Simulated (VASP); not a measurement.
Input of a VASP 6.6.1 run:

Contents of INCAR:

```
PREC     = Accurate       # precision mode
ENCUT    = 600            # plane-wave cutoff, eV
EDIFF    = 1E-6           # SCF threshold, eV
ISMEAR   = 0              # smearing method
SIGMA    = 0.1            # smearing width, eV
LREAL    = F              # projectors in reciprocal space
LASPH    = T              # aspherical terms in the spheres
NELM     = 120            # most SCF steps
ALGO     = Normal         # electronic algorithm
ISIF     = 2              # what is computed and relaxed
LWAVE    = F              # write WAVECAR
LCHARG   = T              # write CHGCAR
GGA      = PE             # functional
LELF     = T              # ELF
LVHAR    = T            
NBANDS   = 14             # bands
GGA_COMPAT= F
```

Contents of KPOINTS:

```
Automatic mesh
0
Gamma
  16 16 16
```

File POSCAR:

```
HfC
1.0
    0.0000000000      2.3936977629      2.3936977629
    2.3936977629      0.0000000000      2.3936977629
    2.3936977629      2.3936977629      0.0000000000
Hf C
1 1
Direct
    0.5000000000      0.5000000000      0.5000000000
    0.0000000000      0.0000000000      0.0000000000
```

Potentials or basis: VASP PAW PBE potentials, release 64 (Hf_pv, C).

The run is started by

```sh
$ cat potpaw_PBE.64/Hf_pv/POTCAR potpaw_PBE.64/C/POTCAR > POTCAR
$ mpirun -np 1 vasp_std > vasp.out
```

Q: What does it give for the pressure?

A: -17.9 GPa.

Q: Estimate the band gap on the k mesh.

A: Zero (bands 7 and 8 overlap by 1.35 eV).

Caveat: the cell stands under tension; spin-orbit coupling is left out, which moves the levels of the heavy elements.

Timing: the PBE single point behind this (2 atoms in its input) took 60 s (wall time) on one MPI rank of Intel Xeon 8481C. The host was shared with other jobs, which can slow a run.
